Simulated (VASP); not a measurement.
# InSb in VASP: single point with PBE+D3(BJ)

Aim: the single point of InSb with PBE+D3(BJ).

Program: VASP 6.6.1. These are calculated values, not measurements. Logs are shortened: lines on timing, memory, paths and dates and some standing lists are left out, and cuts for length are marked.

### 1 The cell of the first run

The cell holds a slab with vacuum, 4 atoms: a = 4.645 Å, b = 4.645 Å, c = 19.049 Å, α = 90.00°, β = 90.00°, γ = 120.00°.

### 2 Single point, PBE+D3(BJ)

File INCAR:

```
SYSTEM = InSb
  PREC = Accurate
  ENCUT = 400
  EDIFF = 1E-6
  ISMEAR = 0
  SIGMA = 0.05
  LREAL = .FALSE.
  LASPH = .TRUE.
  NELM = 120
  ALGO = Normal
  ISIF = 2
  LWAVE = .FALSE.
  LCHARG = .FALSE.
  LDIPOL = .TRUE.
  IDIPOL = 3
  DIPOL = 0.5 0.5 0.361
  GGA = PE
  IVDW = 12
  NBANDS = 26
  GGA_COMPAT = .FALSE.
  NELMDL = -8
```

File KPOINTS:

```
regular mesh
0
G
  6 6 1
  0 0 0
```

File POSCAR:

```
InSb
1.0
    4.6453220953      0.0000000000      0.0000000000
   -2.3226610477      4.0229669433      0.0000000000
    0.0000000000      0.0000000000     19.0491157136
In Sb
2 2
Direct
    0.3333333333      0.6666666667      0.2837483086
    0.6666666667      0.3333333333      0.4797163430
    0.6666666667      0.3333333333      0.2362314381
    0.3333333333      0.6666666667      0.4428874925
```

Potentials or basis: VASP PAW PBE potentials, release 64 (In_d, Sb).

Launch:

```sh
$ cat potpaw_PBE.64/In_d/POTCAR potpaw_PBE.64/Sb/POTCAR > POTCAR
$ mpirun -np 1 vasp_std > vasp.out
```

OUTCAR:

```text
SYSTEM = InSb
   PREC = Accurate
   ENCUT = 400
   EDIFF = 1E-6
   ISMEAR = 0
   LREAL = .FALSE.
   LASPH = .TRUE.
   NELM = 120
   ISIF = 2
   GGA = PE
   IVDW = 12
   NELMDL = -8
 IVDW          = 12

 ion  position               nearest neighbor table
   1  0.333  0.667  0.284-   3 2.83   3 2.83   3 2.83   4 3.03
   2  0.667  0.333  0.480-   4 2.77   4 2.77   4 2.77
   3  0.667  0.333  0.236-   1 2.83   1 2.83   1 2.83
   4  0.333  0.667  0.443-   2 2.77   2 2.77   2 2.77   1 3.03

  LATTYP: Found a hexagonal cell.
 ALAT       =     4.6453220953
 C/A-ratio  =     4.1007093422

  Lattice vectors:

 A1 = (   4.6453220953,   0.0000000000,   0.0000000000)
 A2 = (  -2.3226610477,   4.0229669433,   0.0000000000)
 A3 = (   0.0000000000,   0.0000000000,  19.0491157136)

Analysis of symmetry for initial positions (statically):
=====================================================================
 Subroutine PRICEL returns:
 Original cell was already a primitive cell.

 Routine SETGRP: Setting up the symmetry group for a
 hexagonal supercell.

 Subroutine GETGRP returns: Found  6 space group operations
 (whereof  6 operations were pure point group operations)
 out of a pool of 24 trial point group operations.

The static configuration has the point symmetry C_3v.

Analysis of symmetry for dynamics (positions and initial velocities):
=====================================================================
 Subroutine PRICEL returns:
 Original cell was already a primitive cell.

 Routine SETGRP: Setting up the symmetry group for a
 hexagonal supercell.

 Subroutine GETGRP returns: Found  6 space group operations
 (whereof  6 operations were pure point group operations)
 out of a pool of 24 trial point group operations.

The dynamic configuration has the point symmetry C_3v.

 Subroutine INISYM returns: Found  6 space group operations
 (whereof  6 operations are pure point group operations),
 and found     1 'primitive' translations

----------------------------------------------------------------------------------------

                                     Primitive cell

  volume of cell :     355.9894

  direct lattice vectors                    reciprocal lattice vectors
     4.645322095  0.000000000  0.000000000     0.215270326  0.124286380  0.000000000
    -2.322661048  4.022966943  0.000000000     0.000000000  0.248572761  0.000000000
     0.000000000  0.000000000 19.049115714     0.000000000  0.000000000  0.052495875

  length of vectors
     4.645322095  4.645322095 19.049115714     0.248572761  0.248572761  0.052495875

  position of ions in fractional coordinates (direct lattice)
     0.333333333  0.666666667  0.283748309
     0.666666667  0.333333333  0.479716343
     0.666666667  0.333333333  0.236231438
     0.333333333  0.666666667  0.442887492

  ion indices of the primitive-cell ions
   primitive index   ion index
                 1           1
                 2           2
                 3           3
                 4           4

----------------------------------------------------------------------------------------

 KPOINTS: regular mesh

Automatic generation of k-mesh.
 Grid dimensions read from file:
 generate k-points for:    6    6    1

 Generating k-lattice:

  Cartesian coordinates                     Fractional coordinates (reciprocal lattice)
     0.035878388  0.020714397  0.000000000     0.166666667  0.000000000  0.000000000
     0.000000000  0.041428793  0.000000000     0.000000000  0.166666667  0.000000000
     0.000000000  0.000000000  0.052495875     0.000000000  0.000000000  1.000000000

  Length of vectors
     0.041428793  0.041428793  0.052495875

  Shift w.r.t. Gamma in fractional coordinates (k-lattice)
     0.000000000  0.000000000  0.000000000

 Subroutine IBZKPT returns following result:
 ===========================================

 Found      7 irreducible k-points:

 Following reciprocal coordinates:
            Coordinates               Weight
  0.000000  0.000000  0.000000      1.000000
  0.166667 -0.000000  0.000000      6.000000
  0.333333 -0.000000  0.000000      6.000000
  0.500000 -0.000000  0.000000      3.000000
  0.166667  0.166667  0.000000      6.000000
  0.333333  0.166667  0.000000     12.000000
  0.333333  0.333333  0.000000      2.000000
   k-points           NKPTS =      7   k-points in BZ     NKDIM =      7   number of bands    NBANDS=     26
   number of dos      NEDOS =    301   number of ions     NIONS =      4
   total plane-waves  NPLWV = 113400
   dimension x,y,z NGX =    30 NGY =   30 NGZ =  126
   dimension x,y,z NGXF=    60 NGYF=   60 NGZF=  252
   ions per type =               2   2
   NGX,Y,Z   is equivalent  to a cutoff of  10.74, 10.74, 11.00 a.u.
   NGXF,Y,Z  is equivalent  to a cutoff of  21.47, 21.47, 21.99 a.u.
 SYSTEM =  InSb
   PREC   = accura    normal or accurate (medium, high low for compatibility)
   ISTART =      0    job   : 0-new  1-cont  2-samecut
   ICHARG =      2    charge: 1-file 2-atom 10-const
   ISPIN  =      1    spin polarized calculation?
   LNONCOLLINEAR =      F non collinear calculations
   LSORBIT =      F    spin-orbit coupling
   LASPH  =      T    aspherical Exc in radial PAW
   ENCUT  =  400.0 eV  29.40 Ry    5.42 a.u.   7.58  7.58 31.06*2*pi/ulx,y,z
   NELM   =    120;   NELMIN=  2; NELMDL= -8     # of ELM steps
   EDIFF  = 0.1E-05   stopping-criterion for ELM
   LREAL  =      F    real-space projection
   EDIFFG = 0.1E-04   stopping-criterion for IOM
   NSW    =      0    number of steps for IOM
   IBRION =     -1    ionic relax: 0-MD 1-quasi-New 2-CG
   NFREE  =      0    steps in history (QN), initial steepest desc. (CG)
   ISIF   =      2    stress and relaxation
   ISYM   =      2    0-nonsym 1-usesym 2-fastsym
   POTIM  = 0.5000    time-step for ionic-motion
   TEBEG  =    0.0;   TEEND  =   0.0 temperature during run
   PSTRESS=    0.0 pullay stress
   NELECT =      36.0000    total number of electrons
   NUPDOWN=      -1.0000    fix difference up-down
   EMIN   =  10.00;   EMAX   =-10.00  energy-range for DOS
   EFERMI =   0.00;   METHOD = LEGACY
   ISMEAR =     0;   SIGMA  =   0.05  broadening in eV -4-tet -1-fermi 0-gaus
   EFERMI_NEDOS =   21; number of points for ismear=-14 and -15
   IALGO  =     38    algorithm
   IMIX   =      4    mixing-type and parameters
     AMIX     =   0.40;   BMIX     =  1.00
     AMIX_MAG =   1.60;   BMIX_MAG =  1.00
  volume/ion in A,a.u.               =      89.00       600.58
  Fermi-wavevector in a.u.,A,eV,Ry     =   0.762717  1.441326  7.915011  0.581737
  Thomas-Fermi vector in A             =   1.862240
   LORBIT       =      0    0 simple, 1 ext, 2 COOP (PROOUT), +10 PAW based schemes
   GGA     = PE    functional components
   LHFCALC =     F    Hartree Fock is set to
   AEXX    =    0.0000 exact exchange contribution
   IVDW    =    12    specifies the selected vdW correction
   LEPSILON=     F    determine dielectric tensor
   LRPA    =     F    only Hartree local field effects (RPA)
 non-spin polarized calculation
 Gauss-broadening in eV      SIGMA  =   0.05
  energy-cutoff  :      400.00
  volume of cell :      355.99
 maximum number of plane-waves:      6493
   NGX = 15   NGY = 15   NGZ = 63

 number of electron      36.0000009 magnetization

 dipolmoment           0.000000      0.000000     -0.179658 electrons x Angstroem

 Free energy of the ion-electron system (eV)
  ---------------------------------------------------
  ext. energy  EPLUGINS =         0.00000000
  ---------------------------------------------------
  free energy    TOTEN  =       -12.56858716 eV

  energy without entropy =      -12.56597723  energy(sigma->0) =      -12.56728220

 E-fermi :  -0.6421     XC(G=0):  -4.0415

 val. band max:       -0.8371202867   @ k =   0.0000   0.0000   0.0000
 cond. band min:      -0.6245677995   @ k =   0.0000   0.0000   0.0000
 fundamental gap:      0.2125524872
 Fermi energy:        -0.6420890980

 k-point     1 :       0.0000    0.0000    0.0000
  band No.  band energies     occupation
      1     -15.9465      2.00000
      2     -15.8867      2.00000
      3     -15.8867      2.00000
      4     -15.8217      2.00000
      5     -15.8217      2.00000
      6     -14.9441      2.00000
[... 18 lines left out ...]
     25       3.3794      0.00000
     26       3.3794      0.00000

 k-point     2 :       0.1667   -0.0000    0.0000
  band No.  band energies     occupation
      1     -15.9428      2.00000
      2     -15.8917      2.00000
      3     -15.8844      2.00000
      4     -15.8239      2.00000
      5     -15.8167      2.00000
      6     -14.9399      2.00000
[... 18 lines left out ...]
     25       3.4125      0.00000
     26       3.9098      0.00000

 k-point     3 :       0.3333   -0.0000    0.0000
  band No.  band energies     occupation
      1     -15.9399      2.00000
      2     -15.8975      2.00000
      3     -15.8812      2.00000
      4     -15.8282      2.00000
      5     -15.8052      2.00000
      6     -14.9330      2.00000
[... 18 lines left out ...]
     25       4.2186      0.00000
     26       4.6095      0.00000

 k-point     4 :       0.5000   -0.0000    0.0000
  band No.  band energies     occupation
      1     -15.9413      2.00000
      2     -15.8976      2.00000
      3     -15.8802      2.00000
      4     -15.8302      2.00000
      5     -15.7988      2.00000
      6     -14.9312      2.00000
[... 18 lines left out ...]
     25       4.5313      0.00000
     26       5.0380      0.00000

 k-point     5 :       0.1667    0.1667    0.0000
  band No.  band energies     occupation
      1     -15.9387      2.00000
      2     -15.8973      2.00000
      3     -15.8822      2.00000
      4     -15.8266      2.00000
      5     -15.8090      2.00000
      6     -14.9337      2.00000
[... 18 lines left out ...]
     25       3.3903      0.00000
     26       4.0277      0.00000

 k-point     6 :       0.3333    0.1667    0.0000
  band No.  band energies     occupation
      1     -15.9373      2.00000
      2     -15.8991      2.00000
      3     -15.8815      2.00000
      4     -15.8291      2.00000
      5     -15.8012      2.00000
      6     -14.9277      2.00000
[... 18 lines left out ...]
     25       4.4646      0.00000
     26       4.7371      0.00000

 k-point     7 :       0.3333    0.3333    0.0000
  band No.  band energies     occupation
      1     -15.9339      2.00000
      2     -15.9004      2.00000
      3     -15.8825      2.00000
      4     -15.8288      2.00000
      5     -15.8008      2.00000
      6     -14.9211      2.00000
[... 18 lines left out ...]
     25       4.6891      0.00000
     26       4.7416      0.00000

------------------------ aborting loop because EDIFF is reached ----------------------------------------

 vacuum level on the upper side and lower side of the slab       (xc-potential included)        -0.849         0.754

 Edisp (eV)   -0.87142

 E8    (eV) :    -0.4358

  FORCE on cell =-STRESS in cart. coord.  units (eV):
  Direction    XX          YY          ZZ          XY          YZ          ZX
  --------------------------------------------------------------------------------------
  -------------------------------------------------------------------------------------
  Total       0.47672     0.47672    -0.05178    -0.00000    -0.00000     0.00000
  in kB       2.14555     2.14555    -0.23306    -0.00000    -0.00000     0.00000
  external pressure =        1.35 kB  Pullay stress =        0.00 kB

 VOLUME and BASIS-vectors are now :
 -----------------------------------------------------------------------------
  energy-cutoff  :      400.00
  volume of cell :      355.99
      direct lattice vectors                 reciprocal lattice vectors
     4.645322095  0.000000000  0.000000000     0.215270326  0.124286380  0.000000000
    -2.322661048  4.022966943  0.000000000     0.000000000  0.248572761  0.000000000
     0.000000000  0.000000000 19.049115714     0.000000000  0.000000000  0.052495875

 POSITION                                       TOTAL-FORCE (eV/Angst)
 -----------------------------------------------------------------------------------
     -0.00000      2.68198      5.40515        -0.000000     -0.000000      0.002226
      2.32266      1.34099      9.13817        -0.000000      0.000000      0.003657
      2.32266      1.34099      4.50000         0.000000      0.000000      0.000208
     -0.00000      2.68198      8.43662        -0.000000     -0.000000     -0.006091
 -----------------------------------------------------------------------------------
    total drift:                                0.000000     -0.000000      0.000821

  FREE ENERGIE OF THE ION-ELECTRON SYSTEM (eV)
  ---------------------------------------------------
  free  energy   TOTEN  =       -13.4400064683 eV

  energy  without entropy=      -13.4373965443  energy(sigma->0) =      -13.43870151

 vacuum level on the upper side and lower side of the slab         2.668         4.434
```

Run time: 2.8 min. Hardware: 1 thread of Intel Xeon 8481C, shared host; peak memory 0.34 GiB.

What came out:

- Free energy: -13.4400 eV
- Largest force: 0.006 eV/Å
- Band gap on the k mesh: zero (filled and empty bands touch)
- Dispersion energy per atom: -0.218 eV

Forces in eV/Å, atoms in the order of the input:
```
In   0.000  0.000  0.002
In   0.000  0.000  0.004
Sb   0.000  0.000  0.000
Sb   0.000  0.000 -0.006
```

Caveat: spin-orbit coupling is left out, which moves the levels of the heavy elements.

The gap in the log of VASP goes by the Fermi energy; the results here count the filled bands.